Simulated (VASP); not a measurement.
A run of VASP 6.6.1 is set up as follows.

The input INCAR:

```
SYSTEM = PC
ALGO = Normal
EDIFF = 1E-7
EDIFFG = -0.04
ENCUT = 600
GGA = PE
GGA_COMPAT = .False.
IBRION = 2
ISIF = 3
ISMEAR = 0
LASPH = .True.
LCHARG = .False.
LREAL = .False.
LWAVE = .False.
NELM = 120
NELMIN = 4
NSW = 90
PREC = Accurate
SIGMA = 0.1
```

KPOINTS

```
k-points
0
Gamma
  6 6 6
  0 0 0
```

Contents of POSCAR:

```
PC
1.0
    0.0000000000      2.5264261000      2.5264261000
    2.5264261000      0.0000000000      2.5264261000
    2.5264261000      2.5264261000      0.0000000000
P C
1 1
Direct
    0.0000000000      0.0000000000      0.0000000000
    0.5000000000      0.5000000000      0.5000000000
```

Potentials or basis: VASP PAW PBE potentials, release 64 (P, C).

The run is started by

```bash
$ cat potpaw_PBE.64/P/POTCAR potpaw_PBE.64/C/POTCAR > POTCAR
$ mpirun -np 1 vasp_std > vasp.out
```

(1) Predict the relaxed volume.

(2) Estimate the space group after relaxing (to 0.1 Å).

(3) Predict the band gap on the k mesh.

Results:

(1) 8.97 Å³/atom.

(2) Fm-3m (No. 225).

(3) zero (an odd number of electrons rules out a gap without spin polarisation).

Caveat: the volume moved by over 15 % at a fixed basis, so the end points are rough; an odd number of electrons without spin polarisation forces a metal; a magnetic or distorted state may lie lower.

Timing: the PBE cell relaxation behind this (2 atoms in its input) needed 13 s on one MPI rank of Intel Xeon 8481C. The host was shared with other jobs.
